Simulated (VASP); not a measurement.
The system is RbCl4.

```
CELL_PARAMETERS angstrom
3.82963 0.00000 0.00000
-1.91481 3.31655 0.00000
0.00000 0.00000 6.92316
ATOMIC_POSITIONS crystal
Rb 0.00000 0.00000 0.00000
Cl 0.33333 0.66667 0.71450
Cl 0.66667 0.33333 0.71450
Cl 0.33333 0.66667 0.28550
Cl 0.66667 0.33333 0.28550
```

| Item | Value |
| --- | --- |
| Program | VASP 6.6.1 |
| Task | relaxation of cell and atoms |
| Functional | PBE |
| Dispersion | D3(BJ) |
| Potentials or basis | VASP PAW PBE potentials, release 64 (Rb_sv, Cl) |
| Cutoff | 600 eV |
| k mesh | 6 × 6 × 4 |
| Occupations | gaussian, width 0.1 eV |
| Spin | no spin polarisation |

At the start: pressure 43.8 GPa; volume 17.59 Å³/atom.

Task: How do energy, volume and symmetry change on relaxing?

Result: Over 12 steps the energy falls by 1163.7 meV/atom and the volume is 30.39 Å³/atom (+72.8 %); space group P6/mmm (No. 191, to 0.1 Å) before and after.

The path:
| step | energy change (eV) | largest force (eV/Å) | pressure (GPa) | volume (Å³) |
| --- | --- | --- | --- | --- |
| 1 | 0.0000 | 0.3579 | 43.79 | 87.93 |
| 2 | -5.5689 | 0.3739 | -1.58 | 163.04 |
| 3 | -5.6799 | 0.3457 | 1.38 | 141.19 |
| 4 | -5.6966 | 0.3607 | 0.24 | 147.44 |
| 5 | -5.6972 | 0.3578 | 0.46 | 146.06 |
| 6 | -5.7395 | 0.2733 | 0.28 | 147.89 |
| 7 | -5.7840 | 0.1661 | 0.06 | 151.65 |
| 8 | -5.7902 | 0.1383 | 0.01 | 153.27 |
| 9 | -5.7912 | 0.1285 | -0.02 | 154.07 |
| 10 | -5.8004 | 0.1113 | -0.09 | 154.33 |
| 11 | -5.8140 | 0.0612 | -0.30 | 155.07 |
| 12 | -5.8186 | 0.0193 | 0.18 | 151.97 |

Final structure:
```
Rb Cl
1.0
     4.72940    0.00000    0.00000
    -2.36470    4.09578    0.00000
     0.00000    0.00000    7.84549
Rb Cl
1 4
Direct
  0.00000 0.00000 0.00000
  0.33333 0.66667 0.73127
  0.66667 0.33333 0.73127
  0.33333 0.66667 0.26873
  0.66667 0.33333 0.26873
```

Caveat: the volume moved by over 15 % at a fixed basis, so the end points are rough; an odd number of electrons without spin polarisation forces a metal; a magnetic or distorted state may lie lower.

Run time: the PBE+D3(BJ) cell relaxation behind this (5 atoms in its input) took 3.2 min on one MPI rank of Intel Xeon 8481C. The command was `mpirun -np 1 vasp_std > vasp.out`. The host was shared with other jobs, which can slow a run.
